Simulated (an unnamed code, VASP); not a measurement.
# Al9N: VASP beside the unnamed code

```xyz
20
Lattice="5.7071 0.0000 0.0000 -1.4268 9.7015 0.0000 0.0000 0.0000 22.7904" Properties=species:S:1:pos:R:3 pbc="T T T"
Al    1.4268    0.6295    4.0000
Al    4.2803    0.6295    4.0000
Al    1.4268    3.3172    4.9957
Al    4.2803    3.3172    4.9957
Al    0.0000    5.7950    5.1949
Al    2.8535    5.7950    5.1949
Al    1.4268    8.2728    5.3940
Al    4.2803    8.2728    5.3940
Al    0.0003    1.2390    6.4001
Al    2.8538    1.2390    6.4001
Al   -0.0072    3.9216    7.5233
Al    2.8463    3.9216    7.5233
Al    1.4238    6.3997    7.6799
Al    4.2774    6.3997    7.6799
Al   -0.0083    8.8388    7.8610
Al    2.8452    8.8388    7.8610
Al    1.4319    1.7599    8.7904
Al    4.2854    1.7599    8.7904
N     0.8684    8.8388   10.5504
N     1.9684    8.8388   10.5504
```

Alike in both runs: task single point; functional PBE; k mesh 5 × 3 × 1; occupations gaussian, width 0.1 eV; no spin polarisation.

|  | VASP | unnamed code |
| --- | --- | --- |
| version | VASP 6.6.1 | unnamed code |
| potentials or method | VASP PAW PBE potentials, release 64 (Al, N) | scalar-relativistic, plane waves, PAW |
| plane-wave cutoff (eV) | 520 | 420 |
| valence electrons in the cell | 64 | 64 |

|  | VASP | unnamed code | unnamed code less VASP |
| --- | --- | --- | --- |
| gap on the k mesh at the Fermi level (eV) | none | none | - |
| rms of the force components (eV/Å) | 0.647 | 0.330 | -0.3176 |

Atom by atom the forces differ by 0.331 eV/Å (rms over components). A gap of «none» marks a metal or a gap that the smearing closes.

Noted on VASP's run: the standard files for N, O and F lose accuracy on very short bonds.

Cost of the runs:

- unnamed code: 24 s of wall time on 1 thread of an AMD EPYC 9R45 (Zen 5), started by `dft run input.yaml --threads 1 --pin off --max-ram 3072MiB --backend cpu --events-out ev --progress --plain --runs-dir out`.

Each time is that of a single run on a host shared with other jobs, which can slow it. A run may also have computed things that aren't shown. The unnamed code was a development build.
